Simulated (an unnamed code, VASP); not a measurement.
# Two plane-wave programs on BiB

```
B Bi
1.0
     0.03115    2.74487    2.74487
     2.74487    0.03115    2.74487
     2.77603    2.77603    0.00000
B Bi
1 1
Direct
  0.00116 0.00116 0.99884
  0.24884 0.24884 0.25116
```

Change from the starting cell: shear xy strain +2.3%.

Alike in both runs: task single point; functional HSE06; k mesh 6 × 6 × 6; no spin polarisation.

|  | VASP | unnamed code |
| --- | --- | --- |
| version | VASP 6.6.1 | unnamed code |
| potentials or method | VASP PAW PBE potentials, release 64 (B, Bi_d) | plane waves, PAW |
| plane-wave cutoff (eV) | 520 | 420 |
| occupations | gaussian, width 0.01 eV | fixed |
| valence electrons in the cell | 18 | 18 |

The unnamed code gave:

```
gap on the k mesh at the Fermi level (eV)                     : 0.75
pressure (GPa)                                                : -1.8
traceless stress, the component that is largest in VASP (GPa) : -1.85
rms of the force components (eV/Å)                            : 0.005
```

Which values does VASP return?

gap on the k mesh at the Fermi level (eV): 0.73; pressure (GPa): -1.8; traceless stress, the component that is largest in VASP (GPa): -1.85; rms of the force components (eV/Å): 0.005.

Atom by atom the forces differ by 0.001 eV/Å (rms over components). The unnamed code's warnings: stress exchange threshold loose, stress scf threshold loose.

Spin-orbit coupling is off throughout.
